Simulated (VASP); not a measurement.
Write the native input for VASP 6.6.1 that does the following.

```
Task                   : single point
Functional             : PBE
Potentials or basis    : VASP PAW PBE potentials, release 64 (Ga_d, As_d)
Cutoff                 : 510 eV
k mesh                 : 8 × 8 × 8
Occupations            : fermi-dirac, width 0.02 eV
Spin                   : no spin polarisation
Dipole correction      : no
Further INCAR settings : ALGO = Normal; EDIFF = 1e-06; NBANDS = 21
```

The structure of GaAs lies in POSCAR:

```
GaAs
1.0
   -0.0424962764      2.8330850953      2.8330850953
    2.8330850953     -0.0424962764      2.8330850953
    2.7905888188      2.7905888188      0.0000000000
Ga As
1 1
Direct
   -0.0019506733     -0.0019506733      0.0019506733
    0.2519506733      0.2519506733      0.2480493267
```

This cell differs from its parent crystal: shear xy strain -3.0%.

One way to write it, as run:

INCAR

```
SYSTEM = GaAs
  PREC = Accurate
  ENCUT = 510
  EDIFF = 1E-6
  ISMEAR = -1
  SIGMA = 0.02
  LREAL = .False.
  LASPH = .True.
  NELM = 120
  ALGO = Normal
  ISIF = 2
  LWAVE = .False.
  LCHARG = .False.
  GGA = PE
  NBANDS = 21
  GGA_COMPAT = .False.
```

KPOINTS

```
regular mesh
0
Gamma
  8 8 8
  0 0 0
```

Potentials or basis: VASP PAW PBE potentials, release 64 (Ga_d, As_d).

Command:

```console
$ cat potpaw_PBE.64/Ga_d/POTCAR potpaw_PBE.64/As_d/POTCAR > POTCAR
$ mpirun -np 1 vasp_std > vasp.out
```

Results of the run:

- Pressure: 2.8 GPa
- Largest force: 0.021 eV/Å
- Band gap on the k mesh: 0.34 eV

Caveat: the cell differs from its parent crystal (shear xy strain -3.0%); semilocal functionals underestimate gaps, and a narrow one can read as zero.

Wall time 57 s on 1 thread of Intel(R) Xeon(R) Platinum 8488C (Sapphire Rapids), with other jobs on the host, peak memory 0.23 GiB.
